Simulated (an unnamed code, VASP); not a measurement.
# WS2 in VASP and in the unnamed code

```
CELL_PARAMETERS angstrom
3.18782 0.00000 0.00000
-1.59391 2.76073 0.00000
0.00000 0.00000 14.93739
ATOMIC_POSITIONS crystal
W 0.00000 0.00000 0.25000
W 0.00000 0.00000 0.75000
S 0.33333 0.66667 0.14484
S 0.66667 0.33333 0.64484
S 0.66667 0.33333 0.85516
S 0.33333 0.66667 0.35516
```

Alike in both runs: functional PBE; k mesh 9 × 9 × 2; occupations gaussian, width 0.02 eV; no spin polarisation.

The unnamed code relaxed the structure, and its values are those at the end. VASP's run is a single point on that final structure, the one shown.

|  | VASP | unnamed code |
| --- | --- | --- |
| version | VASP 6.6.1 | unnamed code |
| potentials or method | VASP PAW PBE potentials, release 64 (W_sv, S) | scalar-relativistic, plane waves, PAW |
| plane-wave cutoff (eV) | 520 | 420 |
| valence electrons in the cell | 52 | 52 |

```tsv
	VASP	unnamed code	unnamed code less VASP
gap on the k mesh at the Fermi level (eV)	1.65	1.63	-0.014
least direct gap on the mesh (eV)	1.81	1.81	-0.003
pressure (GPa)	0.0	0.0	+0.03
```

With one functional, cell and mesh, what is left measures potentials, basis and numerics.

Neither program's run includes spin-orbit coupling.

Time and hardware:

- unnamed code: 56 s of wall time on 1 thread of an AMD EPYC 7R43 (Zen 3), started by `dft run input.yaml --threads 1 --pin off --max-ram 2560MiB --backend cpu --events-out ev --progress --plain --runs-dir out`.

Each run was timed once on a shared host, so it is rough. The unnamed code's time covers its whole relaxation, of 9 steps. The unnamed code was a development build. These times show the scale of the cost.
